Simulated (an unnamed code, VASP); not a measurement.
**Two plane-wave programs on Si3AsF**

```
Si As F
1.0
     3.36312    1.94170    2.46742
    -3.36312    1.94170    2.46742
     0.00000   -3.88340    2.46742
Si As F
3 1 1
Direct
  0.50000 0.82245 0.17755
  0.17755 0.50000 0.82245
  0.82245 0.17755 0.50000
  0.00000 0.00000 0.00000
  0.50000 0.50000 0.50000
```

Change from the starting cell: species swapped into the NaNO3 type (R32, No. 155).

Alike in both runs: functional PBE; k mesh 12 × 12 × 12; occupations gaussian, width 0.1 eV; no spin polarisation.

The unnamed code relaxed the structure, and its values are those at the end. VASP's run is a single point on that final structure, the one shown.

|  | VASP | unnamed code |
| --- | --- | --- |
| version | VASP 6.6.1 | unnamed code |
| potentials or method | VASP PAW PBE potentials, release 64 (Si, As, F), cutoff 520 eV | scalar-relativistic, plane waves, PAW |
| valence electrons in the cell | 24 | 34 |

|  | VASP | unnamed code | unnamed code less VASP |
| --- | --- | --- | --- |
| gap on the k mesh at the Fermi level (eV) | none | none | - |
| pressure (GPa) | 0.0 | 0.0 | -0.03 |

A gap of «none» marks a metal or a gap that the smearing closes. VASP's potentials hold 24 valence electrons a cell and the unnamed code's 34, so a difference there can come from the potentials and not from the codes.

Time and hardware:

- unnamed code: 298 s of wall time on 1 thread of an Intel Xeon at 2.7 GHz, started by `dft run input.yaml --threads 1 --pin off --max-ram 2560MiB --backend cpu --events-out ev --progress --plain --runs-dir out`.

Each run was timed once on a host shared with other jobs, which can slow it. The unnamed code's time covers its whole relaxation, of 6 steps. The unnamed code was a development build. These times show the scale of the cost.
